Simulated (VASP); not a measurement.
# W16O (a cell with a defect) in VASP: notebook

Runs on W16O (a cell with a defect). Level: PBE. Tasks: single point.

Everything below comes from runs of VASP 6.6.1. Logs are shortened: lines on timing, memory, paths and dates and some standing lists are left out, and cuts for length are marked.

## Step 1: The cell of the first run

The cell holds a defect, 17 atoms: a = 6.320 Å, b = 6.320 Å, c = 6.320 Å, α = 90.00°, β = 90.00°, γ = 90.00°.

## Step 2: Single point, PBE

File INCAR:

```
ALGO     = Normal         # electronic algorithm
EDIFF    = 1E-6           # SCF threshold, eV
ENCUT    = 520            # plane-wave cutoff, eV
GGA      = PE             # functional
ISIF     = 2              # what is computed and relaxed
ISMEAR   = -1             # smearing method
LASPH    = T              # aspherical terms in the spheres
LCHARG   = F              # write CHGCAR
LREAL    = Auto         
LWAVE    = F              # write WAVECAR
NBANDS   = 129            # bands
NELM     = 60             # most SCF steps
PREC     = Accurate       # precision mode
SIGMA    = 0.1            # smearing width, eV
```

File KPOINTS:

```
k-points
0
Gamma
  2 2 2
```

File POSCAR:

```
W16O
1.0
    6.3200000000      0.0000000000      0.0000000000
    0.0000000000      6.3200000000      0.0000000000
    0.0000000000      0.0000000000      6.3200000000
W O
16 1
Direct
    0.0021835443      0.0037183544      0.0038607595
    0.4845253165     -0.0274050633     -0.0060284810
    0.0176265823      0.4995411392      0.0207753165
    0.0275474684     -0.0159177215      0.4689398734
    0.2456803797      0.2369462025      0.2269462025
    0.5311867089      0.4871835443     -0.0095886076
    0.5051582278     -0.0604746835      0.5274050633
    0.7587500000      0.2287816456      0.2266139241
    0.0281645570      0.4992246835      0.4996202532
    0.2519303797      0.7486550633      0.2703006329
    0.2536708861      0.2375158228      0.7659018987
    0.5219145570      0.5219936709      0.4916297468
    0.7633386076      0.7523734177      0.2385601266
    0.7466613924      0.2560601266      0.7595094937
    0.2709335443      0.7352531646      0.7913765823
    0.7786867089      0.7515664557      0.7660601266
    0.5454588608      0.2296677215      0.5074683544
```

Potentials or basis: VASP PAW PBE potentials, release 64 (W_sv, O).

Command:

```console
$ cat potpaw_PBE.64/W_sv/POTCAR potpaw_PBE.64/O/POTCAR > POTCAR
$ mpirun -np 1 vasp_std > vasp.out
```

OUTCAR:

```text
EDIFF = 1E-6
   ENCUT = 520
   GGA = PE
   ISIF = 2
   ISMEAR = -1
   LASPH = T
   LREAL = Auto
   NELM = 60
   PREC = Accurate

 ion  position               nearest neighbor table
   1  0.002  0.004  0.004-   8 2.52   5 2.56  16 2.61  11 2.64  13 2.65  14 2.75  15 2.75  10 2.82
                             4 2.95   2 3.06   3 3.14   3 3.19   2 3.28   4 3.39
   2  0.485  0.973  0.994-  15 2.39  11 2.65  10 2.69   5 2.69  13 2.73  16 2.74   8 2.79  14 2.85
                             7 2.96   1 3.06   6 3.08   6 3.27   1 3.28   7 3.38
   3  0.018  0.500  0.021-   5 2.56  15 2.62  13 2.65  10 2.68   8 2.70  16 2.72  11 2.75  14 2.83
                             9 3.03   6 3.08   1 3.14   1 3.19   6 3.25   9 3.29
   4  0.028  0.984  0.469-  10 2.41   5 2.61  13 2.66   8 2.76  11 2.85  16 2.86   1 2.95  15 3.00
                             7 3.05   9 3.07  14 3.08   9 3.26   7 3.33   1 3.39
   5  0.246  0.237  0.227-   1 2.56   3 2.56  17 2.60   4 2.61   2 2.69   9 2.76   6 2.83  11 2.91
                            12 3.02   8 3.08  10 3.10   7 3.14   8 3.24  10 3.25  11 3.41
   6  0.531  0.487  0.990-  14 2.47  15 2.60   8 2.64  16 2.69  13 2.72  11 2.75   5 2.83  10 3.00
                             3 3.08   2 3.08  12 3.16  12 3.18   3 3.25   2 3.27
   7  0.505  0.940  0.527-  17 1.86  15 2.58  10 2.58  16 2.58  12 2.65  13 2.72  11 2.89  14 2.91
                             2 2.96   4 3.05   8 3.09   5 3.14   4 3.33   2 3.38
   8  0.759  0.229  0.227-  17 2.23   1 2.52   6 2.64   3 2.70   4 2.76   2 2.79  12 2.91  14 2.96
                             9 2.97  13 3.01   5 3.08   7 3.09   5 3.24  13 3.31  14 3.37
   9  0.028  0.499  0.500-  10 2.57  11 2.76   5 2.76  16 2.80  15 2.82  13 2.84  14 2.87   8 2.97
                             3 3.03   4 3.07  12 3.12  12 3.20   4 3.26   3 3.29
  10  0.252  0.749  0.270-   4 2.41   9 2.57   7 2.58  12 2.63   3 2.68   2 2.69   1 2.82   6 3.00
                            15 3.03  13 3.09   5 3.10  13 3.24   5 3.25  15 3.30
  11  0.254  0.238  0.766-  17 2.46   1 2.64   2 2.65   3 2.75   6 2.75   9 2.76   4 2.85   7 2.89
                             5 2.91  12 3.02  14 3.12  15 3.15  15 3.18  14 3.21   5 3.41
  12  0.522  0.522  0.492-  17 1.86  10 2.63  13 2.65   7 2.65  14 2.78  16 2.78  15 2.81   8 2.91
                             5 3.02  11 3.02   9 3.12   6 3.16   6 3.18   9 3.20
  13  0.763  0.752  0.239-   1 2.65  12 2.65   3 2.65   4 2.66   7 2.72   6 2.72   2 2.73   9 2.84
                            16 2.99   8 3.01  10 3.09  10 3.24   8 3.31  16 3.34
  14  0.747  0.256  0.760-  17 2.05   6 2.47   1 2.75  12 2.78   3 2.83   2 2.85   9 2.87   7 2.91
                             8 2.96   4 3.08  11 3.12  16 3.14  16 3.20  11 3.21   8 3.37
  15  0.271  0.735  0.791-   2 2.39   7 2.58   6 2.60   3 2.62   1 2.75  12 2.81   9 2.82   4 3.00
                            10 3.03  16 3.12  11 3.15  11 3.18  16 3.21  10 3.30
  16  0.779  0.752  0.766-   7 2.58   1 2.61   6 2.69   3 2.72   2 2.74  12 2.78   9 2.80   4 2.86
                            13 2.99  15 3.12  14 3.14  14 3.20  15 3.21  13 3.34
  17  0.545  0.230  0.507-   7 1.86  12 1.86  14 2.05   8 2.23  11 2.46   5 2.60

  LATTYP: Found a simple cubic cell.
 ALAT       =     6.3200000000

  Lattice vectors:

 A1 = (   6.3200000000,   0.0000000000,   0.0000000000)
 A2 = (   0.0000000000,   6.3200000000,   0.0000000000)
 A3 = (   0.0000000000,   0.0000000000,   6.3200000000)

Analysis of symmetry for initial positions (statically):
=====================================================================
 Subroutine PRICEL returns:
 Original cell was already a primitive cell.

 Routine SETGRP: Setting up the symmetry group for a
 simple cubic supercell.

 Subroutine GETGRP returns: Found  1 space group operations
 (whereof  1 operations were pure point group operations)
 out of a pool of 48 trial point group operations.

The static configuration has the point symmetry C_1 .

Analysis of symmetry for dynamics (positions and initial velocities):
=====================================================================
 Subroutine PRICEL returns:
 Original cell was already a primitive cell.

 Routine SETGRP: Setting up the symmetry group for a
 simple cubic supercell.

 Subroutine GETGRP returns: Found  1 space group operations
 (whereof  1 operations were pure point group operations)
 out of a pool of 48 trial point group operations.

The dynamic configuration has the point symmetry C_1 .

 Subroutine INISYM returns: Found  1 space group operations
 (whereof  1 operations are pure point group operations),
 and found     1 'primitive' translations

----------------------------------------------------------------------------------------

                                     Primitive cell

  volume of cell :     252.4360

  direct lattice vectors                    reciprocal lattice vectors
[... 55 lines left out ...]

  Cartesian coordinates                     Fractional coordinates (reciprocal lattice)
     0.079113924  0.000000000  0.000000000     0.500000000  0.000000000  0.000000000
     0.000000000  0.079113924  0.000000000     0.000000000  0.500000000  0.000000000
     0.000000000  0.000000000  0.079113924     0.000000000  0.000000000  0.500000000

  Length of vectors
     0.079113924  0.079113924  0.079113924

  Shift w.r.t. Gamma in fractional coordinates (k-lattice)
     0.000000000  0.000000000  0.000000000

 Subroutine IBZKPT returns following result:
 ===========================================

 Found      8 irreducible k-points:

 Following reciprocal coordinates:
            Coordinates               Weight
  0.000000  0.000000  0.000000      1.000000
  0.500000  0.000000  0.000000      1.000000
  0.000000  0.500000  0.000000      1.000000
  0.000000  0.000000  0.500000      1.000000
  0.500000  0.500000  0.000000      1.000000
  0.000000  0.500000  0.500000      1.000000
  0.500000  0.000000  0.500000      1.000000
  0.500000  0.500000  0.500000      1.000000
   k-points           NKPTS =      8   k-points in BZ     NKDIM =      8   number of bands    NBANDS=    129
   number of dos      NEDOS =    301   number of ions     NIONS =     17
   total plane-waves  NPLWV = 110592
   dimension x,y,z NGX =    48 NGY =   48 NGZ =   48
   dimension x,y,z NGXF=    96 NGYF=   96 NGZF=   96
   ions per type =              16   1
   NGX,Y,Z   is equivalent  to a cutoff of  12.63, 12.63, 12.63 a.u.
   NGXF,Y,Z  is equivalent  to a cutoff of  25.25, 25.25, 25.25 a.u.
 SYSTEM =  unknown system
   PREC   = accura    normal or accurate (medium, high low for compatibility)
   ISTART =      0    job   : 0-new  1-cont  2-samecut
   ICHARG =      2    charge: 1-file 2-atom 10-const
   ISPIN  =      1    spin polarized calculation?
   LNONCOLLINEAR =      F non collinear calculations
   LSORBIT =      F    spin-orbit coupling
   LASPH  =      T    aspherical Exc in radial PAW
   ENCUT  =  520.0 eV  38.22 Ry    6.18 a.u.  11.75 11.75 11.75*2*pi/ulx,y,z
   NELM   =     60;   NELMIN=  2; NELMDL= -5     # of ELM steps
   EDIFF  = 0.1E-05   stopping-criterion for ELM
   LREAL  =      T    real-space projection
   EDIFFG = 0.1E-04   stopping-criterion for IOM
   NSW    =      0    number of steps for IOM
[... 5 lines left out ...]
   TEBEG  =    0.0;   TEEND  =   0.0 temperature during run
   PSTRESS=    0.0 pullay stress
   NELECT =     230.0000    total number of electrons
   NUPDOWN=      -1.0000    fix difference up-down
   EMIN   =  10.00;   EMAX   =-10.00  energy-range for DOS
   EFERMI =   0.00;   METHOD = LEGACY
   ISMEAR =    -1;   SIGMA  =   0.10  broadening in eV -4-tet -1-fermi 0-gaus
   EFERMI_NEDOS =   21; number of points for ismear=-14 and -15
   IALGO  =     38    algorithm
   IMIX   =      4    mixing-type and parameters
     AMIX     =   0.40;   BMIX     =  1.00
     AMIX_MAG =   1.60;   BMIX_MAG =  1.00
  volume/ion in A,a.u.               =      14.85       100.21
  Fermi-wavevector in a.u.,A,eV,Ry     =   1.587086  2.999157 34.270910  2.518841
  Thomas-Fermi vector in A             =   2.686297
   LORBIT       =      0    0 simple, 1 ext, 2 COOP (PROOUT), +10 PAW based schemes
   GGA     = PE    functional components
   LHFCALC =     F    Hartree Fock is set to
   AEXX    =    0.0000 exact exchange contribution
   IVDW    =     0    specifies the selected vdW correction
   LEPSILON=     F    determine dielectric tensor
   LRPA    =     F    only Hartree local field effects (RPA)
 non-spin polarized calculation
  energy-cutoff  :      520.00
  volume of cell :      252.44
 maximum number of plane-waves:      6859
 NGX is ok and might be reduce to    48

 number of electron     230.0000003 magnetization

 Free energy of the ion-electron system (eV)
  ---------------------------------------------------
  ext. energy  EPLUGINS =         0.00000000
  ---------------------------------------------------
  free energy    TOTEN  =      -207.48886868 eV

  energy without entropy =     -207.20835239  energy(sigma->0) =     -207.34861053

 E-fermi :  11.8449     XC(G=0): -13.7458

 val. band max:       11.8425184454   @ k =   0.0000   0.0000   0.0000
 cond. band min:      11.8770235661   @ k =   0.5000   0.0000   0.5000
 fundamental gap:      0.0345051207
 Fermi energy:        11.8449412990

 k-point     1 :       0.0000    0.0000    0.0000
  band No.  band energies     occupation
      1     -62.4199      2.00000
      2     -62.3746      2.00000
      3     -62.3505      2.00000
      4     -62.3287      2.00000
      5     -62.2570      2.00000
      6     -62.1813      2.00000
[... 1029 lines left out ...]
    126      13.9504      0.00000
    127      14.1227      0.00000
 [bands above 127 left out]

------------------------ aborting loop because EDIFF is reached ----------------------------------------

  FORCE on cell =-STRESS in cart. coord.  units (eV):
  Direction    XX          YY          ZZ          XY          YZ          ZX
  --------------------------------------------------------------------------------------
  -------------------------------------------------------------------------------------
  Total       31.3444224     53.9107728     36.6026079      0.5200032      1.2945126      0.9438061
  in kB      198.9388573    342.1644651    232.3118571      3.3003907      8.2160984      5.9902110
  external PRESSURE =     257.8050599 kB  Pullay stress =       0.0000000 kB

 VOLUME and BASIS-vectors are now :
 -----------------------------------------------------------------------------
  energy-cutoff  :      520.00
  volume of cell :      252.44
      direct lattice vectors                 reciprocal lattice vectors
     6.320000000  0.000000000  0.000000000     0.158227848  0.000000000  0.000000000
     0.000000000  6.320000000  0.000000000     0.000000000  0.158227848  0.000000000
     0.000000000  0.000000000  6.320000000     0.000000000  0.000000000  0.158227848

 POSITION                                       TOTAL-FORCE (eV/Angst)
 -----------------------------------------------------------------------------------
      0.01380      0.02350      0.02440         0.580222     -0.903621     -1.907659
      3.06220      6.14680      6.28190         3.171453      2.482691      2.338507
      0.11140      3.15710      0.13130        -0.556750     -0.524642     -2.162704
      0.17410      6.21940      2.96370        -2.268903      1.963012      4.674523
      1.55270      1.49750      1.43430         1.910717      1.054222      2.241191
      3.35710      3.07900      6.25940        -1.998360      0.625193      2.403763
[... 9 lines left out ...]
      4.92130      4.74990      4.84150         0.103619     -1.217385     -1.508012
      3.44730      1.45150      3.20720        -0.031955     -0.234104     -0.794460
 -----------------------------------------------------------------------------------
    total drift:                               -0.003124      0.003286     -0.004014

  FREE ENERGIE OF THE ION-ELECTRON SYSTEM (eV)
  ---------------------------------------------------
  free  energy   TOTEN  =      -207.4888686781 eV

  energy  without entropy=     -207.2083523866  energy(sigma->0) =     -207.34861053
```

Run time: 11 min. Hardware: 1 thread of Intel Xeon 8481C, shared host; peak memory 0.43 GiB.

Results:

| Property | Result |
| --- | --- |
| Free energy | -207.4889 eV |
| Pressure | 25.8 GPa |
| Largest force | 5.555 eV/Å |
| Band gap on the k mesh | zero (bands 115 and 116 overlap by 0.51 eV) |

Forces on the atoms (eV/Å):
```
W    0.580 -0.904 -1.908
W    3.171  2.483  2.339
W   -0.557 -0.525 -2.163
W   -2.269  1.963  4.675
W    1.911  1.054  2.241
W   -1.998  0.625  2.404
W    0.564  0.384 -1.305
W   -0.583  1.507  2.014
W   -1.310 -1.299  1.149
W    1.481 -1.962 -2.857
W   -0.715  0.596 -1.586
W   -0.041  1.265  0.064
W   -0.417 -1.008  1.416
W    3.109 -1.405 -0.715
W   -2.999 -1.324 -3.466
W    0.104 -1.217 -1.508
O   -0.032 -0.234 -0.794
```

Stress tensor (GPa, compression positive):
```
19.89  0.33  0.60
 0.33 34.22  0.82
 0.60  0.82 23.23
```

Caveat: the k points lie up to 0.50 Å⁻¹ apart, too coarse for converged energies and pressures of a metal; the atoms stand as in a frame of molecular dynamics; spin-orbit coupling is left out, which moves the levels of the heavy elements.

[end of part 1 of 2]

The gap in the log of VASP goes by the Fermi energy; the results here count the filled bands.